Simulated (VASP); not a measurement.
# Sn2Bi2S (P4/mmm) in VASP: a series of runs

The runs below take Sn2Bi2S through single point, relaxation of cell and atoms, with PBE.

Everything below comes from runs of VASP 6.6.1. Logs are shortened: lines on timing, memory, paths and dates and some standing lists are left out, and cuts for length are marked.

### 1 The cell of the first run

Symmetry: P4/mmm, No. 123, tetragonal system. The conventional cell has a = 4.471 Å, b = 4.471 Å, c = 7.176 Å, α = 90.00°, β = 90.00°, γ = 90.00°. Sn (site symmetry mmm) has 2 S at 2.24 Å within 3.0 Å. Within 3.1 Å of Bi (site symmetry 4mm) lie 1 Bi at 2.37 Å and 1 S at 2.40 Å. S (site symmetry 4/mmm) has 4 Sn at 2.24 Å and 2 Bi at 2.40 Å within 3.0 Å.

The cell was generated, and may not be a known phase.

### 2 Single point, PBE

File INCAR:

```
SYSTEM = Sn2Bi2S
  ALGO = Normal
  EDIFF = 1E-6
  ENCUT = 520
  GGA = PE
  ISIF = 2
  ISMEAR = 0
  LASPH = .TRUE.
  LCHARG = .FALSE.
  LREAL = .FALSE.
  LWAVE = .FALSE.
  NBANDS = 40
  NELM = 100
  PREC = Accurate
  SIGMA = 0.1
```

File KPOINTS:

```
k-points
0
G
  4 4 4
  0 0 0
```

File POSCAR:

```
Sn2Bi2S
1.0
    4.4712551500      0.0000000000      0.0000000000
    0.0000000000      4.4712551500      0.0000000000
    0.0000000000      0.0000000000      7.1761852600
Sn Bi S
2 2 1
Direct
    0.5000000000      0.0000000000      0.0000000000
    0.0000000000      0.5000000000      0.0000000000
    0.5000000000      0.5000000000      0.6649608700
    0.5000000000      0.5000000000      0.3350391300
    0.5000000000      0.5000000000      0.0000000000
```

Potentials or basis: VASP PAW PBE potentials, release 64 (Sn_d, Bi_d, S).

On the command line:

```
$ cat potpaw_PBE.64/Sn_d/POTCAR potpaw_PBE.64/Bi_d/POTCAR potpaw_PBE.64/S/POTCAR > POTCAR
$ mpirun -np 1 vasp_std > vasp.out
```

OUTCAR:

```text
SYSTEM = Sn2Bi2S
   EDIFF = 1E-6
   ENCUT = 520
   GGA = PE
   ISIF = 2
   ISMEAR = 0
   LASPH = .TRUE.
   LREAL = .FALSE.
   NELM = 100
   PREC = Accurate

 ion  position               nearest neighbor table
   1  0.500  0.000  0.000-   5 2.24   5 2.24   2 3.16   2 3.16   2 3.16   2 3.16   4 3.28   3 3.28
                             4 3.28   3 3.28
   2  0.000  0.500  0.000-   5 2.24   5 2.24   1 3.16   1 3.16   1 3.16   1 3.16   3 3.28   4 3.28
                             4 3.28   3 3.28
   3  0.500  0.500  0.665-   4 2.37   5 2.40   1 3.28   2 3.28   1 3.28   2 3.28
   4  0.500  0.500  0.335-   3 2.37   5 2.40   1 3.28   2 3.28   1 3.28   2 3.28
   5  0.500  0.500  0.000-   1 2.24   2 2.24   1 2.24   2 2.24   3 2.40   4 2.40

  LATTYP: Found a simple tetragonal cell.
 ALAT       =     4.4712551500
 C/A-ratio  =     1.6049599093

  Lattice vectors:

 A1 = (   4.4712551500,   0.0000000000,   0.0000000000)
 A2 = (   0.0000000000,   4.4712551500,   0.0000000000)
 A3 = (   0.0000000000,   0.0000000000,   7.1761852600)

Analysis of symmetry for initial positions (statically):
=====================================================================
 Subroutine PRICEL returns:
 Original cell was already a primitive cell.

 Routine SETGRP: Setting up the symmetry group for a
 simple tetragonal supercell.

 Subroutine GETGRP returns: Found 16 space group operations
 (whereof 16 operations were pure point group operations)
 out of a pool of 16 trial point group operations.

The static configuration has the point symmetry D_4h.

Analysis of symmetry for dynamics (positions and initial velocities):
=====================================================================
 Subroutine PRICEL returns:
 Original cell was already a primitive cell.

 Routine SETGRP: Setting up the symmetry group for a
 simple tetragonal supercell.

 Subroutine GETGRP returns: Found 16 space group operations
 (whereof 16 operations were pure point group operations)
 out of a pool of 16 trial point group operations.

The dynamic configuration has the point symmetry D_4h.

 Subroutine INISYM returns: Found 16 space group operations
 (whereof 16 operations are pure point group operations),
 and found     1 'primitive' translations

----------------------------------------------------------------------------------------

                                     Primitive cell

  volume of cell :     143.4672

  direct lattice vectors                    reciprocal lattice vectors
     4.471255150  0.000000000  0.000000000     0.223650847  0.000000000  0.000000000
     0.000000000  4.471255150  0.000000000     0.000000000  0.223650847  0.000000000
     0.000000000  0.000000000  7.176185260     0.000000000  0.000000000  0.139349803

  length of vectors
     4.471255150  4.471255150  7.176185260     0.223650847  0.223650847  0.139349803

  position of ions in fractional coordinates (direct lattice)
     0.500000000  0.000000000  0.000000000
     0.000000000  0.500000000  0.000000000
     0.500000000  0.500000000  0.664960870
     0.500000000  0.500000000  0.335039130
     0.500000000  0.500000000  0.000000000

  ion indices of the primitive-cell ions
   primitive index   ion index
                 1           1
                 2           2
                 3           3
                 4           4
                 5           5

----------------------------------------------------------------------------------------

 KPOINTS: k-points

Automatic generation of k-mesh.
 Grid dimensions read from file:
 generate k-points for:    4    4    4

 Generating k-lattice:

  Cartesian coordinates                     Fractional coordinates (reciprocal lattice)
     0.055912712  0.000000000  0.000000000     0.250000000  0.000000000  0.000000000
     0.000000000  0.055912712  0.000000000     0.000000000  0.250000000  0.000000000
     0.000000000  0.000000000  0.034837451     0.000000000  0.000000000  0.250000000

  Length of vectors
     0.055912712  0.055912712  0.034837451

  Shift w.r.t. Gamma in fractional coordinates (k-lattice)
     0.000000000  0.000000000  0.000000000

 Subroutine IBZKPT returns following result:
 ===========================================

 Found     18 irreducible k-points:

 Following reciprocal coordinates:
            Coordinates               Weight
  0.000000  0.000000  0.000000      1.000000
  0.250000  0.000000  0.000000      4.000000
  0.500000  0.000000  0.000000      2.000000
  0.250000  0.250000  0.000000      4.000000
  0.500000  0.250000  0.000000      4.000000
  0.500000  0.500000  0.000000      1.000000
[... 10 lines left out ...]
  0.500000  0.250000  0.500000      4.000000
  0.500000  0.500000  0.500000      1.000000
   k-points           NKPTS =     18   k-points in BZ     NKDIM =     18   number of bands    NBANDS=     40
   number of dos      NEDOS =    301   number of ions     NIONS =      5
   total plane-waves  NPLWV =  69984
   dimension x,y,z NGX =    36 NGY =   36 NGZ =   54
   dimension x,y,z NGXF=    72 NGYF=   72 NGZF=  108
   ions per type =               2   2   1
   NGX,Y,Z   is equivalent  to a cutoff of  13.39, 13.39, 12.51 a.u.
   NGXF,Y,Z  is equivalent  to a cutoff of  26.77, 26.77, 25.02 a.u.
 SYSTEM =  Sn2Bi2S
   PREC   = accura    normal or accurate (medium, high low for compatibility)
   ISTART =      0    job   : 0-new  1-cont  2-samecut
   ICHARG =      2    charge: 1-file 2-atom 10-const
   ISPIN  =      1    spin polarized calculation?
   LNONCOLLINEAR =      F non collinear calculations
   LSORBIT =      F    spin-orbit coupling
   LASPH  =      T    aspherical Exc in radial PAW
   ENCUT  =  520.0 eV  38.22 Ry    6.18 a.u.   8.31  8.31 13.34*2*pi/ulx,y,z
   NELM   =    100;   NELMIN=  2; NELMDL= -5     # of ELM steps
   EDIFF  = 0.1E-05   stopping-criterion for ELM
   LREAL  =      F    real-space projection
   EDIFFG = 0.1E-04   stopping-criterion for IOM
   NSW    =      0    number of steps for IOM
   IBRION =     -1    ionic relax: 0-MD 1-quasi-New 2-CG
   NFREE  =      0    steps in history (QN), initial steepest desc. (CG)
   ISIF   =      2    stress and relaxation
   ISYM   =      2    0-nonsym 1-usesym 2-fastsym
   POTIM  = 0.5000    time-step for ionic-motion
   TEBEG  =    0.0;   TEEND  =   0.0 temperature during run
   PSTRESS=    0.0 pullay stress
   NELECT =      64.0000    total number of electrons
   NUPDOWN=      -1.0000    fix difference up-down
   EMIN   =  10.00;   EMAX   =-10.00  energy-range for DOS
   EFERMI =   0.00;   METHOD = LEGACY
   ISMEAR =     0;   SIGMA  =   0.10  broadening in eV -4-tet -1-fermi 0-gaus
   EFERMI_NEDOS =   21; number of points for ismear=-14 and -15
   IALGO  =     38    algorithm
   IMIX   =      4    mixing-type and parameters
     AMIX     =   0.40;   BMIX     =  1.00
     AMIX_MAG =   1.60;   BMIX_MAG =  1.00
  volume/ion in A,a.u.               =      28.69       193.63
  Fermi-wavevector in a.u.,A,eV,Ry     =   1.250885  2.363829 21.289209  1.564713
  Thomas-Fermi vector in A             =   2.384858
   LORBIT       =      0    0 simple, 1 ext, 2 COOP (PROOUT), +10 PAW based schemes
   GGA     = PE    functional components
   LHFCALC =     F    Hartree Fock is set to
   AEXX    =    0.0000 exact exchange contribution
   IVDW    =     0    specifies the selected vdW correction
   LEPSILON=     F    determine dielectric tensor
   LRPA    =     F    only Hartree local field effects (RPA)
 non-spin polarized calculation
 Gauss-broadening in eV      SIGMA  =   0.10
  energy-cutoff  :      520.00
  volume of cell :      143.47
 maximum number of plane-waves:      3906
 NGX is ok and might be reduce to    36

 number of electron      64.0000004 magnetization

 Free energy of the ion-electron system (eV)
  ---------------------------------------------------
  ext. energy  EPLUGINS =         0.00000000
  ---------------------------------------------------
  free energy    TOTEN  =        -9.11175531 eV

  energy without entropy =       -9.09399049  energy(sigma->0) =       -9.10287290

 E-fermi :   7.3820     XC(G=0):  -9.4375

 val. band max:        7.3652790500   @ k =   0.2500   0.0000   0.2500
 cond. band min:       7.3852493108   @ k =   0.0000   0.0000   0.0000
 fundamental gap:      0.0199702608
 Fermi energy:         7.3819626565

 k-point     1 :       0.0000    0.0000    0.0000
  band No.  band energies     occupation
      1     -17.6910      2.00000
      2     -16.6505      2.00000
      3     -16.6505      2.00000
      4     -16.0391      2.00000
      5     -16.0228      2.00000
      6     -15.9446      2.00000
[... 32 lines left out ...]
     39      11.6874      0.00000
     40      12.1098      0.00000

 k-point     2 :       0.2500    0.0000    0.0000
  band No.  band energies     occupation
      1     -17.6798      2.00000
      2     -16.6556      2.00000
      3     -16.6508      2.00000
      4     -16.0341      2.00000
      5     -16.0237      2.00000
      6     -15.9313      2.00000
[... 32 lines left out ...]
     39      13.5180      0.00000
     40      13.5183      0.00000

 k-point     3 :       0.5000    0.0000    0.0000
  band No.  band energies     occupation
      1     -17.6692      2.00000
      2     -16.6603      2.00000
      3     -16.6511      2.00000
      4     -16.0291      2.00000
      5     -16.0245      2.00000
      6     -15.9294      2.00000
[... 32 lines left out ...]
     39      11.8977      0.00000
     40      13.6551      0.00000

 k-point     4 :       0.2500    0.2500    0.0000
  band No.  band energies     occupation
      1     -17.6699      2.00000
      2     -16.6563      2.00000
      3     -16.6556      2.00000
      4     -16.0290      2.00000
      5     -16.0247      2.00000
      6     -15.9293      2.00000
[... 32 lines left out ...]
     39      12.2662      0.00000
     40      12.9530      0.00000
[... 514 lines left out ...]
     39      12.4459      0.00000
     40      12.6180      0.00000

 k-point    17 :       0.5000    0.2500    0.5000
  band No.  band energies     occupation
      1     -17.6078      2.00000
      2     -16.6534      2.00000
      3     -16.6512      2.00000
      4     -16.0264      2.00000
      5     -16.0262      2.00000
      6     -15.9245      2.00000
[... 32 lines left out ...]
     39      11.4756      0.00000
     40      12.6944      0.00000

 k-point    18 :       0.5000    0.5000    0.5000
  band No.  band energies     occupation
      1     -17.6089      2.00000
      2     -16.6508      2.00000
      3     -16.6508      2.00000
      4     -16.0279      2.00000
      5     -16.0233      2.00000
      6     -15.9253      2.00000
[... 32 lines left out ...]
     39      10.8675      0.00000
     40      13.1366      0.00000

------------------------ aborting loop because EDIFF is reached ----------------------------------------

  FORCE on cell =-STRESS in cart. coord.  units (eV):
  Direction    XX          YY          ZZ          XY          YZ          ZX
  --------------------------------------------------------------------------------------
  -------------------------------------------------------------------------------------
  Total       26.2209948     26.2209948     43.2512005      0.0000000      0.0000000      0.0000000
  in kB      292.8243568    292.8243568    483.0100868      0.0000000      0.0000000      0.0000000
  external PRESSURE =     356.2196001 kB  Pullay stress =       0.0000000 kB

 VOLUME and BASIS-vectors are now :
 -----------------------------------------------------------------------------
  energy-cutoff  :      520.00
  volume of cell :      143.47
      direct lattice vectors                 reciprocal lattice vectors
     4.471255150  0.000000000  0.000000000     0.223650847  0.000000000  0.000000000
     0.000000000  4.471255150  0.000000000     0.000000000  0.223650847  0.000000000
     0.000000000  0.000000000  7.176185260     0.000000000  0.000000000  0.139349803

 POSITION                                       TOTAL-FORCE (eV/Angst)
 -----------------------------------------------------------------------------------
      2.23563      0.00000      0.00000        -0.000000      0.000000      0.000000
      0.00000      2.23563      0.00000        -0.000000      0.000000      0.000000
      2.23563      2.23563      4.77188         0.000000     -0.000000      4.483330
      2.23563      2.23563      2.40430         0.000000      0.000000     -4.483330
      2.23563      2.23563      0.00000        -0.000000      0.000000      0.000000
 -----------------------------------------------------------------------------------
    total drift:                                0.000000      0.000000     -0.000000

  FREE ENERGIE OF THE ION-ELECTRON SYSTEM (eV)
  ---------------------------------------------------
  free  energy   TOTEN  =        -9.1117553108 eV

  energy  without entropy=       -9.0939904879  energy(sigma->0) =       -9.10287290
```

Wall time 81 s (1 thread of Intel Xeon Platinum 8259CL at 2.50GHz (Skylake/Cascade Lake), shared host); peak memory 0.3 GiB.

Results:

| Quantity | Value |
| --- | --- |
| Free energy | -9.1118 eV |
| Pressure | 35.6 GPa |
| Largest force | 4.483 eV/Å |
| Band gap on the k mesh | zero (bands 32 and 33 overlap by 3.00 eV) |

Forces on the atoms (eV/Å):
```
Sn   0.000  0.000  0.000
Sn   0.000  0.000  0.000
Bi   0.000  0.000  4.483
Bi   0.000  0.000 -4.483
S    0.000  0.000  0.000
```

Levels at points of the mesh, in eV from the Fermi level:
```
           k point  band 30  band 31  band 32  band 33  band 34  band 35
(0.00, 0.00, 0.00)    -1.32    -1.32    -0.27     0.00     0.00     1.01
(0.50, 0.00, 0.00)    -1.96    -1.04    -0.97    -0.83     0.29     0.73
(0.50, 0.50, 0.00)    -2.79    -2.79    -1.90     0.94     0.94     1.93
(0.00, 0.00, 0.50)    -2.09    -0.55     0.86     1.05     1.05     2.24
(0.50, 0.00, 0.50)    -1.23    -0.96     0.06     0.49     0.50     1.84
(0.50, 0.50, 0.50)    -0.38    -0.38     0.87     0.87     1.69     1.69
```

Caveat: the stress differs along the axes, from 29 to 48 GPa; spin-orbit coupling is left out, which moves the levels of the heavy elements; forces of over 1 eV/Å act on the atoms, so gaps and moduli don't describe the material at rest.

(Continued in part 2 of 3.)

The gap in the log of VASP goes by the Fermi energy; the results here count the filled bands.